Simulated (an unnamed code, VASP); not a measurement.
## Hf3Ta in VASP and in the unnamed code

The input INCAR:

```
SYSTEM = Hf3Ta
PREC = Accurate
ENCUT = 520
EDIFF = 1E-6
ISMEAR = -1
SIGMA = 0.05
LREAL = .FALSE.
LASPH = .TRUE.
NELM = 80
ALGO = Normal
ISIF = 2
LWAVE = .FALSE.
LCHARG = .TRUE.
LDIPOL = .TRUE.
IDIPOL = 3
DIPOL = 0.5 0.5 0.500
GGA = PS
LELF = .TRUE.
LVHAR = .TRUE.
LVACPOTAV = .TRUE.
NBANDS = 28
```

KPOINTS

```
regular mesh
0
G
  10 7 1
  0 0 0
```

File POSCAR:

```
Hf3Ta
1.0
    3.1589152031      0.0000000000      0.0000000000
    0.0000000000      4.9985932680      0.0000000000
    0.0000000000      0.0000000000     19.6476000000
Hf Ta
3 1
Direct
    0.0000000000      0.7500000000      0.4151605211
    0.5000000000      0.7500000000      0.5431967915
    0.0000000000      0.2500000000      0.5848395306
    0.5000000000      0.2500000000      0.4568031568
```

Input for the unnamed code:

```yaml
crystal:
  lattice:
    - [3.1589152031, 0.0, 0.0]
    - [0.0, 4.998593268, 0.0]
    - [0.0, 0.0, 19.6476]
  atoms:
    - { symbol: Hf, position: [0.0, 0.75, 0.4151605211] }
    - { symbol: Ta, position: [0.5, 0.25, 0.4568031568] }
    - { symbol: Hf, position: [0.5, 0.75, 0.5431967915] }
    - { symbol: Hf, position: [0.0, 0.25, 0.5848395306] }
kpoints:
  mp_grid: { grid: [10, 7, 1] }
scf:
  occupations: { method: fermi_dirac, width: 0.05 }
hamiltonian:
  xc: pbesol
  pseudopotentials: { kind: paw }
output:
  forces: true
  stress: true
  eigenvalues: true
efield:
  axis: 3
  amplitude: 0
  dipole_correction: true
```

Alike in both runs: task single point; functional PBEsol; k mesh 10 × 7 × 1; occupations fermi-dirac, width 0.05 eV; no spin polarisation.

```csv
,VASP,unnamed code
version,VASP 6.6.1,unnamed code
potentials or method,"VASP PAW PBE potentials, release 64 (Hf_pv, Ta_pv)","PAW with the unnamed code's default frozen-core files, scalar-relativistic"
plane-wave cutoff (eV),520,420
valence electrons in the cell,41,91
```

VASP gave:

```
rms of the force components (eV/Å) : 0.317
```

What did the unnamed code give for the same quantities?

rms of the force components (eV/Å): 0.298.

VASP's potentials were made for PBE, not for PBEsol. VASP's potentials hold 41 valence electrons a cell and the unnamed code's 91, so a difference there can come from the potentials and not from the codes.

Neither program's run includes spin-orbit coupling.

How long it took:

- unnamed code: 32 s of wall time on 1 thread of an Intel Xeon Platinum 8488C (Sapphire Rapids), started by `dft run input.yaml --threads 1 --pin off --max-ram 3584MiB --backend cpu --events-out ev --progress --plain --runs-dir out`.

Each run was timed once on a shared host, so it is rough. A time includes anything else that the run computed. The unnamed code was a development build. These times show the scale of the cost.
